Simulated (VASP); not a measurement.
# ZrS2 (P-3m1) in VASP: single point with PBE

Aim: the single point of ZrS2 with PBE.

Everything below comes from runs of VASP 6.6.1. Logs are shortened: lines on timing, memory, paths and dates and some standing lists are left out, and cuts for length are marked.

### 1 The cell of the first run

The structure is trigonal, space group P-3m1 (No. 164). Conventional cell: a = 3.691 Å, b = 3.691 Å, c = 6.041 Å, α = 90.00°, β = 90.00°, γ = 120.00°. Zr (site symmetry -3m) has 6 S at 2.57 Å within 3.4 Å. Within 3.4 Å of S (site symmetry 3m) lie 3 Zr at 2.57 Å.

### 2 Single point, PBE

Contents of INCAR:

```
SYSTEM = ZrS2
PREC     = Accurate       ! precision mode
ENCUT    = 500            ! plane-wave cutoff, eV
EDIFF    = 1E-6           ! SCF threshold, eV
ISMEAR   = 0              ! smearing method
SIGMA    = 0.01           ! smearing width, eV
LREAL    = .FALSE.        ! projectors in reciprocal space
LASPH    = .TRUE.         ! aspherical terms in the spheres
NELM     = 120            ! most SCF steps
ALGO     = Normal         ! electronic algorithm
ISIF     = 2              ! what is computed and relaxed
LWAVE    = .FALSE.        ! write WAVECAR
LCHARG   = .FALSE.        ! write CHGCAR
GGA      = PE             ! functional
NBANDS   = 19             ! bands
GGA_COMPAT= .FALSE.
```

Contents of KPOINTS:

```
regular mesh
0
G
  6 6 2
  0 0 0
```

Contents of POSCAR:

```
ZrS2
1.0
    3.6913830000      0.0000000000      0.0000000000
   -1.8456915000      3.1968314531      0.0000000000
    0.0000000000      0.0000000000      6.0410770000
Zr S
1 2
Direct
    0.0000000000      0.0000000000      0.0000000000
    0.6666670000      0.3333330000      0.7620900000
    0.3333330000      0.6666670000      0.2379100000
```

Potentials or basis: VASP PAW PBE potentials, release 64 (Zr_sv, S).

On the command line:

```console
$ cat potpaw_PBE.64/Zr_sv/POTCAR potpaw_PBE.64/S/POTCAR > POTCAR
$ mpirun -np 1 vasp_std > vasp.out
```

OUTCAR:

```text
SYSTEM = ZrS2
   PREC = Accurate
   ENCUT = 500
   EDIFF = 1E-6
   ISMEAR = 0
   LREAL = .FALSE.
   LASPH = .TRUE.
   NELM = 120
   ISIF = 2
   GGA = PE

 ion  position               nearest neighbor table
   1  0.000  0.000  0.000-   2 2.57   3 2.57   2 2.57   3 2.57   2 2.57   3 2.57
   2  0.667  0.333  0.762-   1 2.57   1 2.57   1 2.57
   3  0.333  0.667  0.238-   1 2.57   1 2.57   1 2.57

  LATTYP: Found a hexagonal cell.
 ALAT       =     3.6913830000
 C/A-ratio  =     1.6365348705

  Lattice vectors:

 A1 = (   3.6913830000,   0.0000000000,   0.0000000000)
 A2 = (  -1.8456915000,   3.1968314531,   0.0000000000)
 A3 = (   0.0000000000,   0.0000000000,   6.0410770000)

Analysis of symmetry for initial positions (statically):
=====================================================================
 Subroutine PRICEL returns:
 Original cell was already a primitive cell.

 Routine SETGRP: Setting up the symmetry group for a
 hexagonal supercell.

 Subroutine GETGRP returns: Found 12 space group operations
 (whereof 12 operations were pure point group operations)
 out of a pool of 24 trial point group operations.

The static configuration has the point symmetry D_3d.

Analysis of symmetry for dynamics (positions and initial velocities):
=====================================================================
 Subroutine PRICEL returns:
 Original cell was already a primitive cell.

 Routine SETGRP: Setting up the symmetry group for a
 hexagonal supercell.

 Subroutine GETGRP returns: Found 12 space group operations
 (whereof 12 operations were pure point group operations)
 out of a pool of 24 trial point group operations.

The dynamic configuration has the point symmetry D_3d.

 Subroutine INISYM returns: Found 12 space group operations
 (whereof 12 operations are pure point group operations),
 and found     1 'primitive' translations

----------------------------------------------------------------------------------------

                                     Primitive cell

  volume of cell :      71.2891

  direct lattice vectors                    reciprocal lattice vectors
     3.691383000  0.000000000  0.000000000     0.270901177  0.156404868  0.000000000
    -1.845691500  3.196831453  0.000000000     0.000000000  0.312809735  0.000000000
     0.000000000  0.000000000  6.041077000     0.000000000  0.000000000  0.165533397

  length of vectors
     3.691383000  3.691383000  6.041077000     0.312809735  0.312809735  0.165533397

  position of ions in fractional coordinates (direct lattice)
     0.000000000  0.000000000  0.000000000
     0.666667000  0.333333000  0.762090000
     0.333333000  0.666667000  0.237910000

  ion indices of the primitive-cell ions
   primitive index   ion index
                 1           1
                 2           2
                 3           3

----------------------------------------------------------------------------------------

 KPOINTS: regular mesh

Automatic generation of k-mesh.
 Grid dimensions read from file:
 generate k-points for:    6    6    2

 Generating k-lattice:

  Cartesian coordinates                     Fractional coordinates (reciprocal lattice)
     0.045150196  0.026067478  0.000000000     0.166666667  0.000000000  0.000000000
     0.000000000  0.052134956  0.000000000     0.000000000  0.166666667  0.000000000
     0.000000000  0.000000000  0.082766699     0.000000000  0.000000000  0.500000000

  Length of vectors
     0.052134956  0.052134956  0.082766699

  Shift w.r.t. Gamma in fractional coordinates (k-lattice)
     0.000000000  0.000000000  0.000000000

 Subroutine IBZKPT returns following result:
 ===========================================

 Found     14 irreducible k-points:

 Following reciprocal coordinates:
            Coordinates               Weight
  0.000000  0.000000  0.000000      1.000000
  0.166667  0.000000  0.000000      6.000000
  0.333333  0.000000  0.000000      6.000000
  0.500000  0.000000  0.000000      3.000000
  0.166667  0.166667  0.000000      6.000000
  0.333333  0.166667  0.000000     12.000000
  0.333333  0.333333  0.000000      2.000000
  0.000000  0.000000  0.500000      1.000000
  0.166667  0.000000  0.500000      6.000000
  0.333333  0.000000  0.500000      6.000000
  0.500000  0.000000  0.500000      3.000000
  0.166667  0.166667  0.500000      6.000000
  0.333333  0.166667  0.500000     12.000000
  0.333333  0.333333  0.500000      2.000000
   k-points           NKPTS =     14   k-points in BZ     NKDIM =     14   number of bands    NBANDS=     19
   number of dos      NEDOS =    301   number of ions     NIONS =      3
   total plane-waves  NPLWV =  37632
   dimension x,y,z NGX =    28 NGY =   28 NGZ =   48
   dimension x,y,z NGXF=    56 NGYF=   56 NGZF=   96
   ions per type =               1   2
   NGX,Y,Z   is equivalent  to a cutoff of  12.61, 12.61, 13.21 a.u.
   NGXF,Y,Z  is equivalent  to a cutoff of  25.22, 25.22, 26.42 a.u.
 SYSTEM =  ZrS2
   PREC   = accura    normal or accurate (medium, high low for compatibility)
   ISTART =      0    job   : 0-new  1-cont  2-samecut
   ICHARG =      2    charge: 1-file 2-atom 10-const
   ISPIN  =      1    spin polarized calculation?
   LNONCOLLINEAR =      F non collinear calculations
   LSORBIT =      F    spin-orbit coupling
   LASPH  =      T    aspherical Exc in radial PAW
   ENCUT  =  500.0 eV  36.75 Ry    6.06 a.u.   6.73  6.73 11.01*2*pi/ulx,y,z
   NELM   =    120;   NELMIN=  2; NELMDL= -5     # of ELM steps
   EDIFF  = 0.1E-05   stopping-criterion for ELM
   LREAL  =      F    real-space projection
   EDIFFG = 0.1E-04   stopping-criterion for IOM
   NSW    =      0    number of steps for IOM
   IBRION =     -1    ionic relax: 0-MD 1-quasi-New 2-CG
   NFREE  =      0    steps in history (QN), initial steepest desc. (CG)
   ISIF   =      2    stress and relaxation
   ISYM   =      2    0-nonsym 1-usesym 2-fastsym
   POTIM  = 0.5000    time-step for ionic-motion
   TEBEG  =    0.0;   TEEND  =   0.0 temperature during run
   PSTRESS=    0.0 pullay stress
   NELECT =      24.0000    total number of electrons
   NUPDOWN=      -1.0000    fix difference up-down
   EMIN   =  10.00;   EMAX   =-10.00  energy-range for DOS
   EFERMI =   0.00;   METHOD = LEGACY
   ISMEAR =     0;   SIGMA  =   0.01  broadening in eV -4-tet -1-fermi 0-gaus
   EFERMI_NEDOS =   21; number of points for ismear=-14 and -15
   IALGO  =     38    algorithm
   IMIX   =      4    mixing-type and parameters
     AMIX     =   0.40;   BMIX     =  1.00
     AMIX_MAG =   1.60;   BMIX_MAG =  1.00
  volume/ion in A,a.u.               =      23.76       160.36
  Fermi-wavevector in a.u.,A,eV,Ry     =   1.138861  2.152136 17.646825  1.297005
  Thomas-Fermi vector in A             =   2.275565
   LORBIT       =      0    0 simple, 1 ext, 2 COOP (PROOUT), +10 PAW based schemes
   GGA     = PE    functional components
   LHFCALC =     F    Hartree Fock is set to
   AEXX    =    0.0000 exact exchange contribution
   IVDW    =     0    specifies the selected vdW correction
   LEPSILON=     F    determine dielectric tensor
   LRPA    =     F    only Hartree local field effects (RPA)
 non-spin polarized calculation
 Gauss-broadening in eV      SIGMA  =   0.01
  energy-cutoff  :      500.00
  volume of cell :       71.29
 maximum number of plane-waves:      1834
 NGX is ok and might be reduce to    28

 number of electron      23.9999999 magnetization

 Free energy of the ion-electron system (eV)
  ---------------------------------------------------
  ext. energy  EPLUGINS =         0.00000000
  ---------------------------------------------------
  free energy    TOTEN  =       -21.41327960 eV

  energy without entropy =      -21.41327960  energy(sigma->0) =      -21.41327960

 E-fermi :   4.1707     XC(G=0):  -9.3219

 val. band max:        4.0723676818   @ k =   0.0000   0.0000   0.0000
 cond. band min:       5.1450812509   @ k =   0.5000   0.0000   0.5000
 fundamental gap:      1.0727135691
 Fermi energy:         4.1707169975

 k-point     1 :       0.0000    0.0000    0.0000
  band No.  band energies     occupation
      1     -44.8737      2.00000
      2     -22.9326      2.00000
      3     -22.7805      2.00000
      4     -22.7805      2.00000
      5      -8.4413      2.00000
      6      -7.0496      2.00000
[... 11 lines left out ...]
     18       9.8964      0.00000
     19      10.0236      0.00000

 k-point     2 :       0.1667    0.0000    0.0000
  band No.  band energies     occupation
      1     -44.8694      2.00000
      2     -22.9194      2.00000
      3     -22.8430      2.00000
      4     -22.7940      2.00000
      5      -8.1755      2.00000
      6      -7.1149      2.00000
[... 11 lines left out ...]
     18      10.9552      0.00000
     19      11.5724      0.00000

 k-point     3 :       0.3333    0.0000    0.0000
  band No.  band energies     occupation
      1     -44.8607      2.00000
      2     -22.9661      2.00000
      3     -22.8917      2.00000
      4     -22.8207      2.00000
      5      -7.6337      2.00000
      6      -7.1941      2.00000
[... 11 lines left out ...]
     18      11.5845      0.00000
     19      12.3401      0.00000

 k-point     4 :       0.5000    0.0000    0.0000
  band No.  band energies     occupation
      1     -44.8564      2.00000
      2     -23.0258      2.00000
      3     -22.8783      2.00000
      4     -22.8340      2.00000
      5      -7.4890      2.00000
      6      -7.0609      2.00000
[... 187 lines left out ...]
     18      12.5900      0.00000
     19      12.6755      0.00000

 k-point    13 :       0.3333    0.1667    0.5000
  band No.  band energies     occupation
      1     -44.8564      2.00000
      2     -22.9936      2.00000
      3     -22.8798      2.00000
      4     -22.8660      2.00000
      5      -7.4271      2.00000
      6      -7.1230      2.00000
[... 11 lines left out ...]
     18      11.3070      0.00000
     19      12.0733      0.00000

 k-point    14 :       0.3333    0.3333    0.5000
  band No.  band energies     occupation
      1     -44.8542      2.00000
      2     -22.9489      2.00000
      3     -22.9489      2.00000
      4     -22.8725      2.00000
      5      -7.2085      2.00000
      6      -7.2085      2.00000
[... 11 lines left out ...]
     18      12.3893      0.00000
     19      12.7501      0.00000

------------------------ aborting loop because EDIFF is reached ----------------------------------------

  FORCE on cell =-STRESS in cart. coord.  units (eV):
  Direction    XX          YY          ZZ          XY          YZ          ZX
  --------------------------------------------------------------------------------------
  -------------------------------------------------------------------------------------
  Total        0.0924528      0.0924528      0.5249897      0.0000000      0.0000000     -0.0000000
  in kB        2.0778188      2.0778188     11.7988080      0.0000000      0.0000000     -0.0000000
  external PRESSURE =       5.3181485 kB  Pullay stress =       0.0000000 kB

 VOLUME and BASIS-vectors are now :
 -----------------------------------------------------------------------------
  energy-cutoff  :      500.00
  volume of cell :       71.29
      direct lattice vectors                 reciprocal lattice vectors
     3.691383000  0.000000000  0.000000000     0.270901177  0.156404868  0.000000000
    -1.845691500  3.196831453  0.000000000     0.000000000  0.312809735  0.000000000
     0.000000000  0.000000000  6.041077000     0.000000000  0.000000000  0.165533397

 POSITION                                       TOTAL-FORCE (eV/Angst)
 -----------------------------------------------------------------------------------
      0.00000      0.00000      0.00000        -0.000000      0.000000     -0.000000
      1.84569      1.06561      4.60384        -0.000000      0.000000     -0.038449
     -0.00000      2.13122      1.43723         0.000000     -0.000000      0.038449
 -----------------------------------------------------------------------------------
    total drift:                                0.000000      0.000000      0.000000

  FREE ENERGIE OF THE ION-ELECTRON SYSTEM (eV)
  ---------------------------------------------------
  free  energy   TOTEN  =       -21.4132795972 eV

  energy  without entropy=      -21.4132795972  energy(sigma->0) =      -21.41327960
```

Wall time 32 s (1 thread of Intel Xeon 8259CL, shared host); peak memory 0.19 GiB.

Results:

| Item | Value |
| --- | --- |
| Free energy | -21.4133 eV |
| Pressure | 0.5 GPa |
| Largest force | 0.038 eV/Å |
| Band gap on the k mesh | 1.07 eV (least direct gap 1.64 eV) |

Forces in eV/Å, atoms in the order of the input:
```
Zr   0.000  0.000  0.000
S    0.000  0.000 -0.038
S    0.000  0.000  0.038
```

Stress tensor (GPa, compression positive):
```
0.21 0.00 0.00
0.00 0.21 0.00
0.00 0.00 1.18
```

Caveat: the k points lie up to 0.52 Å⁻¹ apart; this functional lacks dispersion, which binds layers or chains, so the pressure and a relaxed spacing across them are unreliable. A k mesh can miss the band edges.
